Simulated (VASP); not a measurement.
**BaTe: relaxation of cell and atoms with LDA**

Crystal: BaTe.

```xyz
2
Lattice="0.0000 3.5334 3.5334 3.5334 0.0000 3.5334 3.5334 3.5334 0.0000" Properties=species:S:1:pos:R:3 pbc="T T T"
Ba    0.0000    0.0000    0.0000
Te    3.5334    3.5334    3.5334
```

```json
{"Program": "VASP 6.6.1", "Task": "relaxation of cell and atoms", "Functional": "LDA", "Potentials or basis": "VASP PAW LDA potentials, release 64 (Ba_sv, Te)", "Cutoff": "600 eV", "k mesh": "6 × 6 × 6", "Occupations": "fermi-dirac, width 0.02 eV", "Spin": "no spin polarisation", "Dipole correction": "no", "Further INCAR settings": "ALGO = Normal; EDIFF = 1e-06; IBRION = 2; EDIFFG = -0.005; NSW = 80; ISIF = 3"}
```

```
Relaxed volume                        : 40.98 Å³/atom
Relaxed cell                          : a = 4.876 Å, b = 4.876 Å, c = 4.876 Å, α = 60.00°, β = 60.00°, γ = 60.00°
Space group after relaxing (to 0.1 Å) : Fm-3m (No. 225)
Energy gained by relaxing             : 22.8 meV/atom
Ionic steps                           : 3
Pressure after relaxing               : 0.0 GPa
Band gap on the k mesh                : 1.29 eV (least direct gap 1.67 eV)
```

Step by step:
```
step  energy change (eV)  largest force (eV/Å)  pressure (GPa)  volume (Å³)
   1              0.0000                0.0000           -2.18        88.23
   2             -0.0435                0.0000            0.53        80.78
   3             -0.0455                0.0000            0.00        81.97
```

Final structure:
```cif
data_structure
_symmetry_space_group_name_H-M 'P 1'
_symmetry_Int_Tables_number 1
_cell_length_a 4.8759
_cell_length_b 4.8759
_cell_length_c 4.8759
_cell_angle_alpha 60.000
_cell_angle_beta 60.000
_cell_angle_gamma 60.000
_cell_volume 81.97
loop_
_atom_site_label
_atom_site_type_symbol
_atom_site_fract_x
_atom_site_fract_y
_atom_site_fract_z
_atom_site_occupancy
Ba1 Ba 0.00000 0.00000 0.00000 1
Te1 Te 0.50000 0.50000 0.50000 1
```

Levels at points of the mesh, in eV from the valence-band top:
| k point | band 6 | band 7 | band 8 | band 9 | band 10 | band 11 |
| --- | --- | --- | --- | --- | --- | --- |
| (0.00, 0.00, 0.00) | 0.00 | 0.00 | 0.00 | 2.78 | 2.78 | 2.78 |
| (0.50, 0.00, 0.00) | -2.42 | -1.24 | -1.24 | 4.14 | 4.74 | 4.86 |
| (0.50, 0.50, 0.00) | -1.15 | -0.38 | -0.38 | 1.29 | 4.45 | 4.66 |

It took 49 s on 1 thread of AMD EPYC 7R13 Processor (Zen 3) (shared host), peak memory 0.17 GiB.

Caveat: spin-orbit coupling is left out, which moves the levels of the heavy elements. A k mesh can miss the band edges.
